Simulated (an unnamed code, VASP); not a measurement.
VSi6Ru2 in VASP and in the unnamed code

```xyz
9
Lattice="0.0000 3.7643 3.7643 3.7643 0.0000 3.7643 3.7643 3.7643 0.0000" Properties=species:S:1:pos:R:3 pbc="T T T"
V     0.0000    0.0000    0.0000
Si    3.7643    3.7643    5.6176
Si    3.7643    1.9110    3.7643
Si    1.9110    3.7643    3.7643
Si    3.7643    3.7643    1.9110
Si    3.7643    5.6176    3.7643
Si    5.6176    3.7643    3.7643
Ru    5.6465    5.6465    5.6465
Ru    1.8822    1.8822    1.8822
```

Change from the starting cell: species swapped into the Mg2H6Os type (Fm-3m, No. 225).

Alike in both runs: task relaxation of cell and atoms; functional PBE; k mesh 4 × 4 × 4; occupations gaussian, width 0.1 eV; collinear spin.

|  | VASP | unnamed code |
| --- | --- | --- |
| version | VASP 6.6.1 | unnamed code |
| potentials or method | VASP PAW PBE potentials, release 64 (V_sv, Si, Ru_pv), cutoff 600 eV | scalar-relativistic, plane waves, PAW |
| valence electrons in the cell | 65 | 69 |

```csv
,VASP,unnamed code,unnamed code less VASP
"gap on the k mesh at the Fermi level, each at its own relaxed structure (eV)",none,none,-
net moment per atom (μB),0.15,0.15,-0.002
size of the moment on the site where the two differ most (μB),0.19,0.16,-0.032
relaxed volume (Å³/atom),14.47,14.45,-0.017
relaxed cell length with the largest relative difference (Å),5.689,5.687,-0.0022
```

Site moments also hang on the region over which each program counts them. A gap of «none» marks a metal or a gap that the smearing closes. VASP's potentials hold 65 valence electrons a cell and the unnamed code's 69, so a difference there can come from the potentials and not from the codes.

The k mesh is coarse, so the values compare programs but aren't converged. Noted on VASP's run: the volume moved by over 15 %.

Run times:

- unnamed code: 27 s of wall time on 1 thread of an Intel Xeon Platinum 8581C (Emerald Rapids), started by `dft run input.yaml --threads 1 --pin off --max-ram 2560MiB --backend cpu --events-out ev --progress --plain --runs-dir out`.

Each run was timed once on a shared host, so it is rough. The unnamed code's time covers its whole relaxation, of 6 steps. The unnamed code was a development build.
